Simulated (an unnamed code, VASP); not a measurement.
CoO: VASP beside the unnamed code

INCAR

```
PREC = Accurate ; ENCUT = 700
EDIFF = 1E-6 ; ISMEAR = 0
SIGMA = 0.02 ; LREAL = F
LASPH = T ; NELM = 200
ALGO = Normal ; ISIF = 2
LWAVE = F ; LCHARG = F
ISPIN = 2 ; MAGMOM = 2.85 0.26
LORBIT = 11 ; LMAXMIX = 4
LDAU = T ; LDAUTYPE = 2
LDAUL = 2 -1 ; LDAUU = 3.32 0
LDAUJ = 0 0 ; LDAUPRINT = 1
GGA = PE ; NBANDS = 22
GGA_COMPAT = F
```

File KPOINTS:

```
regular mesh
0
Gamma
  12 12 12
```

File POSCAR:

```
CoO
1.0
   -1.5080001529      1.5080001529      2.1072499549
    1.5080001529     -1.5080001529      2.1072499549
    1.5080001529      1.5080001529     -2.1072499549
Co O
1 1
Direct
    0.0000000000      0.0000000000      0.0000000000
    0.5000000000      0.5000000000      0.0000000000
```

Input for the unnamed code:

```yaml
crystal:
  lattice:
    - [-1.5080001529, 1.5080001529, 2.1072499549]
    - [1.5080001529, -1.5080001529, 2.1072499549]
    - [1.5080001529, 1.5080001529, -2.1072499549]
  atoms:
    - { symbol: Co, position: [0.0, 0.0, 0.0], spin: 2.85 }
    - { symbol: O, position: [0.5, 0.5, 0.0], spin: 0.26 }
basis:
  ecutwfc: 420
kpoints:
  mp_grid: { grid: [12, 12, 12] }
hamiltonian:
  xc: pbe
  hubbard: { sites: [{ species: Co, l: d, u_eff: 3.32 }] }
scf:
  occupations: { method: gaussian, width: 0.02 }
output:
  forces: true
  stress: true
  eigenvalues: true
  populations: true
  write_density: true
  write_potential: true
  elf: true
  volumetric_format: npy
magnetization:
  spin_polarized: true
```

Alike in both runs: task single point; functional PBE; k mesh 12 × 12 × 12; occupations gaussian, width 0.02 eV; collinear spin; Hubbard terms Co d U = 3.32 eV.

|  | VASP | unnamed code |
| --- | --- | --- |
| version | VASP 6.6.1 | unnamed code |
| potentials or method | VASP PAW PBE potentials, release 64 (Co_sv, O) | scalar-relativistic, plane waves, PAW |
| plane-wave cutoff (eV) | 700 | 420 |
| valence electrons in the cell | 23 | 23 |

|  | VASP | unnamed code | unnamed code less VASP |
| --- | --- | --- | --- |
| pressure (GPa) | 1.7 | 10.4 | +8.71 |
| traceless stress, the component that is largest in VASP (GPa) | -5.00 | 1.52 | +6.524 |
| net moment per atom (μB) | 1.50 | 1.50 | 0.000 |
| size of the moment on the site where the two differ most (μB) | 2.70 | 2.59 | -0.106 |

Site moments also hang on the region over which each program counts them. The programs project onto different local orbitals, so the same U acts differently, and such runs can settle in different states. The unnamed code's warnings: minimisation memory short, reached outside group, stability check not made.

Run times:

|  | VASP | unnamed code |
| --- | --- | --- |
| wall time | not given | 208 s |
| run on | 1 core | 1 thread |
| processor | Intel Xeon Platinum 8259CL (Skylake/Cascade Lake) | Arm Neoverse V2 |
| launch command | `mpirun -np 1 vasp_std > vasp.out` | `dft run input.yaml --threads 1 --pin off --max-ram 2560MiB --backend cpu --events-out ev --progress --plain --runs-dir out` |

Each time is that of a single run on a host shared with other jobs, which can slow it. A time includes anything else that the run computed. The unnamed code was a development build. These times show the scale of the cost.
